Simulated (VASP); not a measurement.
# TiH2 (I4/mmm) in VASP: single point with PBEsol

Aim: the single point of TiH2 with PBEsol.

Everything below comes from runs of VASP 6.6.1. Logs are shortened: lines on timing, memory, paths and dates and some standing lists are left out, and cuts for length are marked.

## 1. The cell of the first run

It takes space group I4/mmm (No. 139, tetragonal). The conventional cell has a = 3.176 Å, b = 3.176 Å, c = 4.139 Å, α = 90.00°, β = 90.00°, γ = 90.00°. Ti (site symmetry 4/mmm) has 8 H at 1.90 Å within 2.5 Å. Within 2.5 Å of H (site symmetry -4m2) lie 4 Ti at 1.90 Å and 6 H at 2.07 to 2.25 Å.

## 2. Single point, PBEsol

File POSCAR:

```
TiH2
1.0
   -1.5880572592      1.5880572592      2.0697220067
    1.5880572592     -1.5880572592      2.0697220067
    1.5880572592      1.5880572592     -2.0697220067
Ti H
1 2
Direct
    0.0000000000      0.0000000000      0.0000000000
    0.7500000000      0.2500000000      0.5000000000
    0.2500000000      0.7500000000      0.5000000000
```

File INCAR.step1:

```
PREC = Accurate
ENCUT = 520
EDIFF = 1E-6
ISMEAR = 0
SIGMA = 0.1
LREAL = F
LASPH = T
NELM = 80
ALGO = Normal
ISIF = 2
LWAVE = F
LCHARG = T
LMAXMIX = 4
GGA = PS
NBANDS = 14
```

File KPOINTS.step1:

```
Automatic mesh
0
Gamma
  18 18 18
```

File INCAR.step2:

```
PREC = Accurate
ENCUT = 520
EDIFF = 1E-6
ISMEAR = -5
SIGMA = 0.1
LREAL = F
LASPH = T
NELM = 80
ALGO = Normal
ISIF = 2
LWAVE = F
LCHARG = F
LMAXMIX = 4
GGA = PS
LORBIT = 10
NBANDS = 14
NEDOS = 1001
ICHARG = 11
```

File KPOINTS.step2:

```
Automatic mesh
0
Gamma
  27 27 27
```

Potentials or basis: VASP PAW PBE potentials, release 64 (Ti_sv, H).

Started as:

```
$ cat potpaw_PBE.64/Ti_sv/POTCAR potpaw_PBE.64/H/POTCAR > POTCAR
$ cp INCAR.step1 INCAR
$ cp KPOINTS.step1 KPOINTS
$ mpirun -np 1 vasp_std > vasp.out
$ cp INCAR.step2 INCAR
$ cp KPOINTS.step2 KPOINTS
$ mpirun -np 1 vasp_std > vasp.out
```

OUTCAR:

```text
PREC = Accurate
   ENCUT = 520
   EDIFF = 1E-6
   ISMEAR = -5
   LREAL = F
   LASPH = T
   NELM = 80
   ISIF = 2
   GGA = PS
   LORBIT = 10
   ICHARG = 11

 ion  position               nearest neighbor table
   1  0.000  0.000  0.000-   2 1.90   3 1.90   2 1.90   3 1.90   2 1.90   3 1.90   2 1.90   3 1.90

   2  0.750  0.250  0.500-   1 1.90   1 1.90   1 1.90   1 1.90
   3  0.250  0.750  0.500-   1 1.90   1 1.90   1 1.90   1 1.90

  LATTYP: Found a body centered tetragonal cell.
 ALAT       =     3.1761145184
 C/A-ratio  =     1.3033043958

  Lattice vectors:

 A1 = (  -1.5880572592,   1.5880572592,   2.0697220067)
 A2 = (   1.5880572592,  -1.5880572592,   2.0697220067)
 A3 = (   1.5880572592,   1.5880572592,  -2.0697220067)

Analysis of symmetry for initial positions (statically):
=====================================================================
 Subroutine PRICEL returns:
 Original cell was already a primitive cell.

 Routine SETGRP: Setting up the symmetry group for a
 body centered tetragonal supercell.

 Subroutine GETGRP returns: Found 16 space group operations
 (whereof 16 operations were pure point group operations)
 out of a pool of 16 trial point group operations.

The static configuration has the point symmetry D_4h.

Analysis of symmetry for dynamics (positions and initial velocities):
=====================================================================
 Subroutine PRICEL returns:
 Original cell was already a primitive cell.

 Routine SETGRP: Setting up the symmetry group for a
 body centered tetragonal supercell.

 Subroutine GETGRP returns: Found 16 space group operations
 (whereof 16 operations were pure point group operations)
 out of a pool of 16 trial point group operations.

The dynamic configuration has the point symmetry D_4h.

 Subroutine INISYM returns: Found 16 space group operations
 (whereof 16 operations are pure point group operations),
 and found     1 'primitive' translations

----------------------------------------------------------------------------------------

                                     Primitive cell

  volume of cell :      20.8787

  direct lattice vectors                    reciprocal lattice vectors
    -1.588057259  1.588057259  2.069722007     0.000000000  0.314850108  0.241578337
     1.588057259 -1.588057259  2.069722007     0.314850108  0.000000000  0.241578337
     1.588057259  1.588057259 -2.069722007     0.314850108  0.314850108  0.000000000

  length of vectors
[... 105 lines left out ...]
     AMIX     =   0.40;   BMIX     =  1.00
     AMIX_MAG =   1.60;   BMIX_MAG =  1.00
  volume/ion in A,a.u.               =       6.96        46.97
  Fermi-wavevector in a.u.,A,eV,Ry     =   1.432901  2.707790 27.935539  2.053204
  Thomas-Fermi vector in A             =   2.552478
   LORBIT       =     10    0 simple, 1 ext, 2 COOP (PROOUT), +10 PAW based schemes
   GGA     = PS    functional components
   LHFCALC =     F    Hartree Fock is set to
   AEXX    =    0.0000 exact exchange contribution
   IVDW    =     0    specifies the selected vdW correction
   LEPSILON=     F    determine dielectric tensor
   LRPA    =     F    only Hartree local field effects (RPA)
 non-spin polarized calculation
 Fermi weights with tetrahedron method with Bloechl corrections
  energy-cutoff  :      520.00
  volume of cell :       20.88
 maximum number of plane-waves:       580

 number of electron      13.9999998 magnetization

 Free energy of the ion-electron system (eV)
  ---------------------------------------------------
  ext. energy  EPLUGINS =         0.00000000
  ---------------------------------------------------
  free energy    TOTEN  =       -16.64167787 eV

  energy without entropy =      -16.64167787  energy(sigma->0) =      -16.64167787

 E-fermi :   8.0062     XC(G=0): -11.8883

 val. band max:        8.0546473948   @ k =  -0.1481  -0.3333   0.1481
 cond. band min:       7.9738272484   @ k =  -0.1111   0.2963   0.1111
 fundamental gap:     -0.0808201465
 Fermi energy:         8.0061745718

 k-point     1 :       0.0000    0.0000    0.0000
  band No.  band energies     occupation
      1     -48.9267      2.00000
      2     -25.0897      2.00000
      3     -25.0897      2.00000
      4     -25.0616      2.00000
      5      -2.6801      2.00000
      6       7.6133      2.00000
      7       7.6133      2.00000
      8       8.0112      1.84992
      9       8.8319      0.00000
     10       9.2650      0.00000
     11       9.8500      0.00000
     12      22.6401      0.00000
     13      23.6630      0.00000
     14      23.6630      0.00000
[... 377 lines left out ...]
      1     -48.8655      2.00000
      2     -25.4822      2.00000
      3     -25.1638      2.00000
      4     -25.1027      2.00000
      5       0.1228      2.00000
      6       3.1360      2.00000
      7       7.6002      2.00000
      8       8.2693      0.00000
      9       9.9844      0.00000
     10      10.3174      0.00000
     11      13.4244      0.00000
     12      15.5397      0.00000
     13      20.8929      0.00000
     14      22.2513      0.00000

 [... further k-points ...]

------------------------ aborting loop because EDIFF is reached ----------------------------------------

  FORCE on cell =-STRESS in cart. coord.  units (eV):
  Direction    XX          YY          ZZ          XY          YZ          ZX
  --------------------------------------------------------------------------------------
  -------------------------------------------------------------------------------------
  Total        0.0053237      0.0053237     -0.0499805      0.0000000      0.0000000      0.0000000
  in kB        0.4085273      0.4085273     -3.8353686      0.0000000      0.0000000      0.0000000
  external PRESSURE =      -1.0061047 kB  Pullay stress =       0.0000000 kB

 VOLUME and BASIS-vectors are now :
 -----------------------------------------------------------------------------
  energy-cutoff  :      520.00
  volume of cell :       20.88
      direct lattice vectors                 reciprocal lattice vectors
    -1.588057259  1.588057259  2.069722007     0.000000000  0.314850108  0.241578337
     1.588057259 -1.588057259  2.069722007     0.314850108  0.000000000  0.241578337
     1.588057259  1.588057259 -2.069722007     0.314850108  0.314850108  0.000000000

 POSITION                                       TOTAL-FORCE (eV/Angst)
 -----------------------------------------------------------------------------------
      0.00000      0.00000      0.00000        -0.000000      0.000000      0.000000
      0.00000      1.58806      1.03486        -0.000000     -0.000000      0.000000
      1.58806      0.00000      1.03486         0.000000     -0.000000     -0.000000
 -----------------------------------------------------------------------------------
    total drift:                                0.000000      0.000000     -0.000000

  FREE ENERGIE OF THE ION-ELECTRON SYSTEM (eV)
  ---------------------------------------------------
  free  energy   TOTEN  =       -16.6416778726 eV

  energy  without entropy=      -16.6416778726  energy(sigma->0) =      -16.64167787

 total charge

# of ion       s       p       d       tot
------------------------------------------
    1        2.167   6.177   2.011  10.355
    2        0.576   0.019   0.000   0.595
    3        0.576   0.019   0.000   0.595
--------------------------------------------------
tot          3.319   6.215   2.011  11.545
```

OUTCAR.step1:

```text
PREC = Accurate
   ENCUT = 520
   EDIFF = 1E-6
   ISMEAR = 0
   LREAL = F
[... 635 lines left out ...]
      0.00000      0.00000      0.00000        -0.000000      0.000000     -0.000000
      0.00000      1.58806      1.03486         0.000000     -0.000000     -0.000000
      1.58806      0.00000      1.03486        -0.000000      0.000000      0.000000
 -----------------------------------------------------------------------------------
    total drift:                                0.000000      0.000000      0.000000

  FREE ENERGIE OF THE ION-ELECTRON SYSTEM (eV)
  ---------------------------------------------------
  free  energy   TOTEN  =       -16.6440004102 eV

  energy  without entropy=      -16.6388624059  energy(sigma->0) =      -16.64143141
```

OSZICAR.step1:

```text
N       E                     dE             d eps       ncg     rms          rms(c)
DAV:   1     0.985355116094E+02    0.98536E+02   -0.72051E+03 13452   0.117E+03
DAV:   2    -0.139694502238E+02   -0.11250E+03   -0.10820E+03 14268   0.310E+02
DAV:   3    -0.190350885875E+02   -0.50656E+01   -0.50223E+01 18052   0.663E+01
DAV:   4    -0.191380780934E+02   -0.10299E+00   -0.10289E+00 14890   0.840E+00
DAV:   5    -0.191404796703E+02   -0.24016E-02   -0.24015E-02 16114   0.118E+00    0.147E+01
DAV:   6    -0.167307149130E+02    0.24098E+01   -0.32464E+00 14022   0.310E+01    0.335E+00
DAV:   7    -0.166508501939E+02    0.79865E-01   -0.34477E-01 16828   0.494E+00    0.155E+00
DAV:   8    -0.166436127535E+02    0.72374E-02   -0.66871E-02 15240   0.347E+00    0.611E-01
DAV:   9    -0.166442797943E+02   -0.66704E-03   -0.62325E-03 19072   0.111E+00    0.183E-01
DAV:  10    -0.166440068468E+02    0.27295E-03   -0.97947E-04 14144   0.509E-01    0.210E-02
DAV:  11    -0.166440028445E+02    0.40024E-05   -0.42705E-05 15162   0.863E-02    0.136E-02
DAV:  12    -0.166440002124E+02    0.26321E-05   -0.97941E-07 12740   0.122E-02    0.276E-03
DAV:  13    -0.166440004102E+02   -0.19783E-06   -0.38353E-07  7446   0.731E-03
   1 F= -.16644000E+02 E0= -.16641431E+02  d E =-.513800E-02
```

Run time: 2.6 min. Hardware: 1 thread of Intel Xeon Platinum 8559C (Emerald Rapids), shared host; peak memory 0.55 GiB.

What came out:

| Property | Result |
| --- | --- |
| Valence electrons inside the program's atomic spheres | Ti 10.36; H 0.59 |

Caveat: the PAW data sets were made with another functional, which shifts forces and pressure a little.
